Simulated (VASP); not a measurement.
# NdBeF2 (P-6m2) in VASP: a series of runs, part 2 of 2

VASP 6.6.1. Earlier steps stand in the parts before.

**4. Single point, PBE**

This run uses another cell than the first one, of 32.14 Å³/atom.

The input, INCAR:

```
SYSTEM = NdBeF2
PREC = Accurate
ENCUT = 600
EDIFF = 1E-6
ISMEAR = 0
SIGMA = 0.1
LREAL = .False.
LASPH = .True.
NELM = 200
ALGO = Normal
ISIF = 2
LWAVE = .False.
LCHARG = .False.
GGA = PE
NBANDS = 23
GGA_COMPAT = .False.
LMAXMIX = 6
```

The input, KPOINTS:

```
Automatic mesh
0
Gamma
  12 12 8
  0 0 0
```

The input, POSCAR:

```
NdBeF2
1.0
    4.5414361454      0.0000000000      0.0000000000
   -2.2707180727      3.9329990715      0.0000000000
    0.0000000000      0.0000000000      7.1969079139
Nd Be F
1 1 2
Direct
    0.3333333333      0.6666666667      0.0000000000
    0.6666666667      0.3333333333      0.0000000000
    0.6666666667      0.3333333333      0.2131511811
    0.6666666667      0.3333333333      0.7868488189
```

Potentials or basis: VASP PAW PBE potentials, release 64 (Nd, Be, F).

Command:

```console
> cat potpaw_PBE.64/Nd/POTCAR potpaw_PBE.64/Be/POTCAR potpaw_PBE.64/F/POTCAR > POTCAR
> mpirun -np 1 vasp_std > vasp.out
```

OUTCAR:

```text
SYSTEM = NdBeF2
   PREC = Accurate
   ENCUT = 600
   EDIFF = 1E-6
   ISMEAR = 0
   LREAL = .False.
   LASPH = .True.
   NELM = 200
   ISIF = 2
   GGA = PE

 ion  position               nearest neighbor table
   1  0.333  0.667  0.000-   2 2.62   2 2.62   2 2.62
   2  0.667  0.333  0.000-   3 1.53   4 1.53   1 2.62   1 2.62   1 2.62
   3  0.667  0.333  0.213-   2 1.53
   4  0.667  0.333  0.787-   2 1.53

  LATTYP: Found a hexagonal cell.
 ALAT       =     4.5414361454
 C/A-ratio  =     1.5847207103

  Lattice vectors:

 A1 = (   4.5414361454,   0.0000000000,   0.0000000000)
 A2 = (  -2.2707180727,   3.9329990715,   0.0000000000)
 A3 = (   0.0000000000,   0.0000000000,   7.1969079139)

Analysis of symmetry for initial positions (statically):
=====================================================================
 Subroutine PRICEL returns:
 Original cell was already a primitive cell.

 Routine SETGRP: Setting up the symmetry group for a
 hexagonal supercell.

 Subroutine GETGRP returns: Found 12 space group operations
 (whereof 12 operations were pure point group operations)
 out of a pool of 24 trial point group operations.

The static configuration has the point symmetry D_3h.

Analysis of symmetry for dynamics (positions and initial velocities):
=====================================================================
 Subroutine PRICEL returns:
 Original cell was already a primitive cell.

 Routine SETGRP: Setting up the symmetry group for a
 hexagonal supercell.

 Subroutine GETGRP returns: Found 12 space group operations
 (whereof 12 operations were pure point group operations)
 out of a pool of 24 trial point group operations.

The dynamic configuration has the point symmetry D_3h.

[... 110 lines left out ...]
   POTIM  = 0.5000    time-step for ionic-motion
   TEBEG  =    0.0;   TEEND  =   0.0 temperature during run
   PSTRESS=    0.0 pullay stress
   NELECT =      30.0000    total number of electrons
   NUPDOWN=      -1.0000    fix difference up-down
   EMIN   =  10.00;   EMAX   =-10.00  energy-range for DOS
   EFERMI =   0.00;   METHOD = LEGACY
   ISMEAR =     0;   SIGMA  =   0.10  broadening in eV -4-tet -1-fermi 0-gaus
   EFERMI_NEDOS =   21; number of points for ismear=-14 and -15
   IALGO  =     38    algorithm
   IMIX   =      4    mixing-type and parameters
     AMIX     =   0.40;   BMIX     =  1.00
     AMIX_MAG =   1.60;   BMIX_MAG =  1.00
  volume/ion in A,a.u.               =      32.14       216.87
  Fermi-wavevector in a.u.,A,eV,Ry     =   1.007924  1.904699 13.822292  1.015910
  Thomas-Fermi vector in A             =   2.140759
   LORBIT       =      0    0 simple, 1 ext, 2 COOP (PROOUT), +10 PAW based schemes
   GGA     = PE    functional components
   LHFCALC =     F    Hartree Fock is set to
   AEXX    =    0.0000 exact exchange contribution
   IVDW    =     0    specifies the selected vdW correction
   LEPSILON=     F    determine dielectric tensor
   LRPA    =     F    only Hartree local field effects (RPA)
 non-spin polarized calculation
 Gauss-broadening in eV      SIGMA  =   0.10
  energy-cutoff  :      600.00
  volume of cell :      128.55
 maximum number of plane-waves:      4341
   NGX = 19   NGY = 19   NGZ = 29

 number of electron      30.0000019 magnetization

 Free energy of the ion-electron system (eV)
  ---------------------------------------------------
  ext. energy  EPLUGINS =         0.00000000
  ---------------------------------------------------
  free energy    TOTEN  =       -17.19660104 eV

  energy without entropy =      -17.09627026  energy(sigma->0) =      -17.14643565

 E-fermi :   0.7306     XC(G=0):  -6.1128

 val. band max:        0.6997848705   @ k =   0.3333   0.3333   0.5000
 cond. band min:       0.7968671395   @ k =   0.5000  -0.0000   0.0000
 fundamental gap:      0.0970822690
 Fermi energy:         0.7305566306

 k-point     1 :       0.0000    0.0000    0.0000
  band No.  band energies     occupation
      1     -36.9350      2.00000
      2     -24.5946      2.00000
      3     -24.5087      2.00000
      4     -18.3542      2.00000
      5     -18.3523      2.00000
      6     -18.3523      2.00000
[... 613 lines left out ...]
     22       2.1147      0.00000
     23       2.2351      0.00000

 [... further k-points ...]
[... 5 lines left out ...]
  --------------------------------------------------------------------------------------
  -------------------------------------------------------------------------------------
  Total       -0.3656109     -0.3656109     -0.1048190      0.0000000      0.0000000      0.0000000
  in kB       -4.5568707     -4.5568707     -1.3064345      0.0000000      0.0000000      0.0000000
  external PRESSURE =      -3.4733920 kB  Pullay stress =       0.0000000 kB

 VOLUME and BASIS-vectors are now :
 -----------------------------------------------------------------------------
  energy-cutoff  :      600.00
  volume of cell :      128.55
      direct lattice vectors                 reciprocal lattice vectors
     4.541436145  0.000000000  0.000000000     0.220194663  0.127129448  0.000000000
    -2.270718073  3.932999071  0.000000000     0.000000000  0.254258896  0.000000000
     0.000000000  0.000000000  7.196907914     0.000000000  0.000000000  0.138948561

 POSITION                                       TOTAL-FORCE (eV/Angst)
 -----------------------------------------------------------------------------------
     -0.00000      2.62200      0.00000         0.000000     -0.000000      0.000000
      2.27072      1.31100      0.00000        -0.000000     -0.000000      0.000000
      2.27072      1.31100      1.53403        -0.000000      0.000000     -0.006848
      2.27072      1.31100      5.66288         0.000000      0.000000      0.006848
 -----------------------------------------------------------------------------------
    total drift:                               -0.000001      0.000000      0.000000

  FREE ENERGIE OF THE ION-ELECTRON SYSTEM (eV)
  ---------------------------------------------------
  free  energy   TOTEN  =       -17.1966010368 eV

  energy  without entropy=      -17.0962702563  energy(sigma->0) =      -17.14643565
```

stdout:

```text
POSCAR found type information on POSCAR NdBeF
 POSCAR found :  3 types and       4 ions
 scaLAPACK will be used
 LDA part: xc-table for (Slater+PW92), standard interpolation
 POSCAR, INCAR and KPOINTS ok, starting setup
 FFT: planning ... GRIDC
 FFT: planning ... GRID_SOFT
 FFT: planning ... GRID
 WAVECAR not read
 entering main loop
```

Wall time 7 min (1 thread of Intel Xeon 6975P-C (Granite Rapids), shared host); peak memory 0.53 GiB.

Results:

| Property | Result |
| --- | --- |
| Free energy | -17.1966 eV |
| Pressure | -0.3 GPa |
| Largest force | 0.007 eV/Å |
| Band gap on the k mesh | 0.10 eV |

Forces on the atoms (eV/Å):
```
Nd   0.000  0.000  0.000
Be   0.000  0.000  0.000
F    0.000  0.000 -0.007
F    0.000  0.000  0.007
```

Caveat: spin-orbit coupling is left out, which moves the levels of the heavy elements; semilocal functionals describe open f shells poorly, which spoils levels, moments and volumes.

**5. Single point, PBE**

This run uses another cell than the first one, of 32.14 Å³/atom.

The input, INCAR:

```
  PREC = Accurate
  ENCUT = 600
  EDIFF = 1E-6
  ISMEAR = 0
  SIGMA = 0.1
  LREAL = False
  LASPH = True
  NELM = 200
  ALGO = Normal
  ISIF = 2
  LWAVE = False
  LCHARG = False
  GGA = PE
  NBANDS = 23
  GGA_COMPAT = False
  LMAXMIX = 6
```

The input, KPOINTS:

```
regular mesh
0
Gamma
  12 12 8
```

POSCAR is that of step 4.

Potentials or basis: VASP PAW PBE potentials, release 64 (Nd, Be, F).

Command:

```console
> cat potpaw_PBE.64/Nd/POTCAR potpaw_PBE.64/Be/POTCAR potpaw_PBE.64/F/POTCAR > POTCAR
> mpirun -np 1 vasp_std > vasp.out
```

OUTCAR:

```text
PREC = Accurate
   ENCUT = 600
   EDIFF = 1E-6
   ISMEAR = 0
   LREAL = False
   LASPH = True
   NELM = 200
   ISIF = 2
   GGA = PE

 ion  position               nearest neighbor table
   1  0.333  0.667  0.000-   2 2.62   2 2.62   2 2.62
   2  0.667  0.333  0.000-   3 1.53   4 1.53   1 2.62   1 2.62   1 2.62
   3  0.667  0.333  0.213-   2 1.53
   4  0.667  0.333  0.787-   2 1.53

  LATTYP: Found a hexagonal cell.
 ALAT       =     4.5414361454
 C/A-ratio  =     1.5847207103

  Lattice vectors:

[... 196 lines left out ...]
      6     -18.3523      2.00000
[... 613 lines left out ...]
     22       2.1147      0.00000
     23       2.2351      0.00000

 [... further k-points ...]
[... 5 lines left out ...]
  --------------------------------------------------------------------------------------
  -------------------------------------------------------------------------------------
  Total       -0.3656109     -0.3656109     -0.1048190      0.0000000      0.0000000      0.0000000
  in kB       -4.5568707     -4.5568707     -1.3064345      0.0000000      0.0000000      0.0000000
  external PRESSURE =      -3.4733920 kB  Pullay stress =       0.0000000 kB

 VOLUME and BASIS-vectors are now :
 -----------------------------------------------------------------------------
  energy-cutoff  :      600.00
  volume of cell :      128.55
      direct lattice vectors                 reciprocal lattice vectors
     4.541436145  0.000000000  0.000000000     0.220194663  0.127129448  0.000000000
    -2.270718073  3.932999071  0.000000000     0.000000000  0.254258896  0.000000000
     0.000000000  0.000000000  7.196907914     0.000000000  0.000000000  0.138948561

 POSITION                                       TOTAL-FORCE (eV/Angst)
 -----------------------------------------------------------------------------------
     -0.00000      2.62200      0.00000         0.000000     -0.000000      0.000000
      2.27072      1.31100      0.00000        -0.000000     -0.000000      0.000000
      2.27072      1.31100      1.53403        -0.000000      0.000000     -0.006848
      2.27072      1.31100      5.66288         0.000000      0.000000      0.006848
 -----------------------------------------------------------------------------------
    total drift:                               -0.000001      0.000000      0.000000

  FREE ENERGIE OF THE ION-ELECTRON SYSTEM (eV)
  ---------------------------------------------------
  free  energy   TOTEN  =       -17.1966010368 eV

  energy  without entropy=      -17.0962702563  energy(sigma->0) =      -17.14643565
```

stdout:

```text
POSCAR found type information on POSCAR NdBeF
 POSCAR found :  3 types and       4 ions
 scaLAPACK will be used
 LDA part: xc-table for (Slater+PW92), standard interpolation
 POSCAR, INCAR and KPOINTS ok, starting setup
 FFT: planning ... GRIDC
 FFT: planning ... GRID_SOFT
 FFT: planning ... GRID
 WAVECAR not read
 entering main loop
```

Run time: 6.4 min. Hardware: 1 thread of Intel Xeon 6975P-C (Granite Rapids), shared host; peak memory 0.54 GiB.

What came out:

```yaml
Free_energy: -17.1966 eV
Pressure: -0.3 GPa
Largest_force: 0.007 eV/Å
Band_gap_on_the_k_mesh: 0.10 eV
```

Forces in eV/Å, atoms in the order of the input:
```
Nd   0.000  0.000  0.000
Be   0.000  0.000  0.000
F    0.000  0.000 -0.007
F    0.000  0.000  0.007
```

Caveat: spin-orbit coupling is left out, which moves the levels of the heavy elements; semilocal functionals describe open f shells poorly, which spoils levels, moments and volumes.

**6. Relaxation of cell and atoms, PBE**

This run uses another cell than the first one, of 29.05 Å³/atom.

The input, INCAR:

```
SYSTEM = NdBeF2
PREC = Accurate
ENCUT = 600
EDIFF = 1E-7
ISMEAR = 0
SIGMA = 0.1
LREAL = .False.
LASPH = .True.
NELM = 200
ALGO = Normal
ISIF = 3
LWAVE = .False.
LCHARG = .False.
GGA = PE
IBRION = 2
NSW = 100
EDIFFG = -0.01
GGA_COMPAT = .False.
NELMIN = 4
LMAXMIX = 6
```

The input, KPOINTS:

```
Automatic mesh
0
Gamma
  12 12 8
  0 0 0
```

The input, POSCAR:

```
NdBeF2
1.0
    4.5110231463      0.0000000000      0.0000000000
   -2.2555115732      3.9066606418      0.0000000000
    0.0000000000      0.0000000000      6.5947224296
Nd Be F
1 1 2
Direct
    0.3333333333      0.6666666667      0.0000000000
    0.6666666667      0.3333333333      0.0000000000
    0.6666666667      0.3333333333      0.2327594857
    0.6666666667      0.3333333333      0.7672405143
```

Potentials or basis: VASP PAW PBE potentials, release 64 (Nd, Be, F).

Command:

```console
> cat potpaw_PBE.64/Nd/POTCAR potpaw_PBE.64/Be/POTCAR potpaw_PBE.64/F/POTCAR > POTCAR
> mpirun -np 1 vasp_std > vasp.out
```

It took 59 min on 1 thread of Intel Xeon 6975P-C (Granite Rapids), shared host; peak memory 0.53 GiB.

The run converged. Its results:

* Free energy: -17.1988 eV
* Relaxed volume: 28.06 Å³/atom
* Relaxed cell: a = 4.429 Å, b = 4.429 Å, c = 6.607 Å, α = 90.00°, β = 90.00°, γ = 120.00°
* Space group after relaxing (to 0.1 Å): P-6m2 (No. 187)
* Energy gained by relaxing: 1.3 meV/atom
* Ionic steps: 9
* Pressure after relaxing: 0.0 GPa
* Band gap on the k mesh: 0.10 eV

The path:
| step | energy change (eV) | largest force (eV/Å) | pressure (GPa) | volume (Å³) |
| --- | --- | --- | --- | --- |
| 1 | 0.0000 | 0.0002 | -0.27 | 116.22 |
| 2 | -0.0018 | 0.0191 | -0.19 | 115.39 |
| 3 | -0.0047 | 0.0761 | -0.08 | 112.91 |
| 4 | 0.0039 | 0.1837 | 0.69 | 108.05 |
| 5 | -0.0044 | 0.1031 | 0.22 | 111.67 |
| 6 | -0.0046 | 0.0941 | 0.12 | 112.12 |
| 7 | -0.0044 | 0.0752 | -0.07 | 111.74 |
| 8 | -0.0051 | 0.0168 | 0.07 | 111.95 |
| 9 | -0.0052 | 0.0014 | 0.04 | 112.22 |

Final structure:
```yaml
crystal:
  lattice:
    - [4.42856, 0.00000, 0.00000]
    - [-2.21428, 3.83525, 0.00000]
    - [0.00000, 0.00000, 6.60719]
  atoms:
    - { symbol: Nd, position: [0.33333, 0.66667, 0.00000] }
    - { symbol: Be, position: [0.66667, 0.33333, 0.00000] }
    - { symbol: F, position: [0.66667, 0.33333, 0.23326] }
    - { symbol: F, position: [0.66667, 0.33333, 0.76674] }
```

Levels at points of the mesh, in eV from the valence-band top:
```csv
k point,band 13,band 14,band 15,band 16,band 17,band 18
"(0.00, 0.00, 0.00)",-1.66,-0.15,-0.15,0.11,0.17,0.17
"(0.50, 0.00, 0.00)",-0.62,-0.13,-0.01,0.10,0.13,0.18
"(0.00, 0.00, 0.50)",-1.47,-0.14,-0.14,0.11,0.17,0.17
"(0.50, 0.00, 0.50)",-0.60,-0.13,0.00,0.10,0.13,0.18
```

Caveat: the highest band is partly filled, so the run has too few bands; spin-orbit coupling is left out, which moves the levels of the heavy elements; semilocal functionals describe open f shells poorly, which spoils levels, moments and volumes. Spin polarisation is off, so any magnetic state and its effect on volume and gap are missing.

**7. Summary**

| task | cell | k mesh | gap on the mesh (eV) | pressure (GPa) | largest force (eV/Å) |
| --- | --- | --- | --- | --- | --- |
| single point | a = 4.325, b = 4.325, c = 4.124 Å, angles 90.0, 90.0, 120.0°, 4 atoms, atomic positions A | 6 × 6 × 4 | none | 40.5 | 10.82 |
| single point | a = 4.511, b = 4.511, c = 6.595 Å, angles 90.0, 90.0, 120.0°, 4 atoms, atomic positions B | 6 × 6 × 4 | 0.10 | -0.3 | - |
| single point | a = 4.541, b = 4.541, c = 7.197 Å, angles 90.0, 90.0, 120.0°, 4 atoms, atomic positions C | 12 × 12 × 8 | 0.10 | -0.3 | 0.01 |
| relaxation of cell and atoms | relaxed from a = 4.511, b = 4.511, c = 6.595 Å, angles 90.0, 90.0, 120.0°, 4 atoms, atomic positions B | 12 × 12 × 8 | 0.10 | 0.0 | - |

Alike in all rows: level PBE; potentials or basis VASP PAW PBE potentials, release 64 (Nd, Be, F); no spin polarisation; cutoff (eV) 600; smearing gaussian 0.1 eV.

Caveats: some runs use coarse meshes; spin-orbit coupling is left out, which moves the levels of the heavy elements; semilocal functionals describe open f shells poorly, which spoils levels, moments and volumes; the run has no spin polarisation (at least some runs); forces of over 1 eV/Å act on the atoms, so gaps and moduli don't describe the material at rest (at least some runs); the highest band is partly filled, so the run has too few bands (at least some runs).

Absolute energies hang on the potentials; compare differences alone.
